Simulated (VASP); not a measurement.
## BaTiO3: relaxation of shape and atoms at fixed volume with r2SCAN

BaTiO3:

```
Ba Ti O
1.0
     2.89300    1.67028    2.38169
    -2.89300    1.67028    2.38169
     0.00000   -3.34055    2.38169
Ba Ti O
1 1 3
Direct
  0.00479 0.00479 0.00479
  0.51987 0.51987 0.51987
  0.48889 0.48889 0.97627
  0.48889 0.97627 0.48889
  0.97627 0.48889 0.48889
```

- Program: VASP 6.6.1
- Task: relaxation of shape and atoms at fixed volume
- Functional: r2SCAN
- Potentials or basis: VASP PAW PBE potentials, release 64 (Ba_sv, Ti_sv, O)
- Cutoff: 600 eV
- k mesh: 6 × 6 × 6
- Occupations: gaussian, width 0.02 eV
- Spin: no spin polarisation
- Dipole correction: no
- Further INCAR settings: ALGO = Normal; EDIFF = 1e-06; IBRION = 2; EDIFFG = -0.01; NSW = 50; ISIF = 4

```yaml
Energy_gained_by_relaxing: 0.7 meV/atom
Ionic_steps: 7
Pressure_after_relaxing: -4.9 GPa
Largest_force_after_relaxing: 0.007 eV/Å
Band_gap_on_the_k_mesh: 3.07 eV (least direct gap 3.67 eV)
```

Forces in eV/Å, atoms in the order of the input:
```
Ba   0.000  0.000  0.007
Ti   0.000  0.000 -0.003
O    0.000  0.002 -0.001
O    0.002 -0.001 -0.001
O   -0.002 -0.001 -0.001
```

The path:
```
step  energy change (eV)  largest force (eV/Å)  pressure (GPa)  volume (Å³)
   1              0.0000                0.1878           -5.83        69.05
   2             -0.0032                0.0320           -5.02        69.05
   3             -0.0032                0.0186           -4.95        69.05
   4             -0.0032                0.0185           -4.91        69.05
   5             -0.0033                0.0156           -4.90        69.05
   6             -0.0033                0.0130           -4.88        69.05
   7             -0.0033                0.0068           -4.88        69.05
```

Final structure:
```yaml
crystal:
  lattice:
    - [2.89193, 1.66966, 2.38345]
    - [-2.89193, 1.66966, 2.38345]
    - [0.00000, -3.33931, 2.38345]
  atoms:
    - { symbol: Ba, position: [0.00516, 0.00516, 0.00516] }
    - { symbol: Ti, position: [0.52146, 0.52146, 0.52146] }
    - { symbol: O, position: [0.48895, 0.48895, 0.97419] }
    - { symbol: O, position: [0.48895, 0.97419, 0.48895] }
    - { symbol: O, position: [0.97419, 0.48895, 0.48895] }
```

Levels at points of the mesh, in eV from the valence-band top:
| k point | band 16 | band 17 | band 18 | band 19 | band 20 | band 21 | band 22 | band 23 | band 24 |
| --- | --- | --- | --- | --- | --- | --- | --- | --- | --- |
| (0.00, 0.00, 0.00) | -1.38 | -0.96 | -0.76 | -0.63 | -0.63 | 3.07 | 3.07 | 3.23 | 4.80 |
| (0.50, 0.00, 0.00) | -2.01 | -1.55 | -1.45 | -1.10 | -0.94 | 3.20 | 4.07 | 4.23 | 4.75 |
| (0.50, 0.50, 0.00) | -2.50 | -1.62 | -0.94 | -0.85 | -0.09 | 4.15 | 4.19 | 4.48 | 5.15 |
| (0.50, 0.50, 0.50) | -2.41 | -2.34 | -0.04 | -0.04 | 0.00 | 4.46 | 4.72 | 4.72 | 6.85 |

Run time: 8.8 min on 1 thread of Intel(R) Xeon(R) Platinum 8488C (Sapphire Rapids) (shared host), peak memory 0.26 GiB.

Caveat: the PAW data sets were made with another functional, which shifts forces and pressure a little; spin-orbit coupling is left out, which moves the levels of the heavy elements. A k mesh can miss the band edges.
